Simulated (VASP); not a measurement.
## InP: single point with PBE+D3(BJ)

System: InP, a slab with vacuum.

```xyz
4
Lattice="4.2028 0.0000 0.0000 -2.1014 3.6397 0.0000 0.0000 0.0000 18.5085" Properties=species:S:1:pos:R:3 pbc="T T T"
In    0.0000    2.4265    5.0042
In    2.1014    1.2132    8.9685
P     2.1014    1.2132    4.5000
P     4.2028    0.0000    8.4642
```

This cell differs from its parent crystal: layers slid over each other.

- Program: VASP 6.6.1
- Task: single point
- Functional: PBE
- Dispersion: D3(BJ)
- Potentials or basis: VASP PAW PBE potentials, release 64 (In_d, P)
- Cutoff: 400 eV
- k mesh: 9 × 9 × 1
- Occupations: gaussian, width 0.05 eV
- Spin: no spin polarisation
- Dipole correction: yes
- Further INCAR settings: ALGO = Normal; EDIFF = 1e-06; NBANDS = 26; NELMDL = -8

* Largest force: 0.105 eV/Å
* Band gap on the k mesh: 0.64 eV (least direct gap 0.71 eV)
* Dispersion energy per atom: -0.188 eV

Forces on the atoms (eV/Å):
```
In   0.000  0.000  0.105
In   0.000  0.000 -0.064
P    0.000  0.000  0.036
P    0.000  0.000 -0.077
```

Levels at points of the mesh, in eV from the valence-band top:
| k point | band 14 | band 15 | band 16 | band 17 | band 18 | band 19 | band 20 | band 21 | band 22 | band 23 |
| --- | --- | --- | --- | --- | --- | --- | --- | --- | --- | --- |
| (0.00, 0.00, 0.00) | -1.59 | -0.80 | -0.80 | -0.07 | -0.07 | 0.64 | 1.28 | 2.96 | 4.31 | 4.31 |

Wall time 80 s on 1 thread of Intel(R) Xeon(R) Platinum 8488C (Sapphire Rapids), on a shared host, peak memory 0.32 GiB.

Caveat: the cell differs from its parent crystal (layers slid over each other); semilocal functionals underestimate gaps, and a narrow one can read as zero; spin-orbit coupling is left out, which moves the levels of the heavy elements.
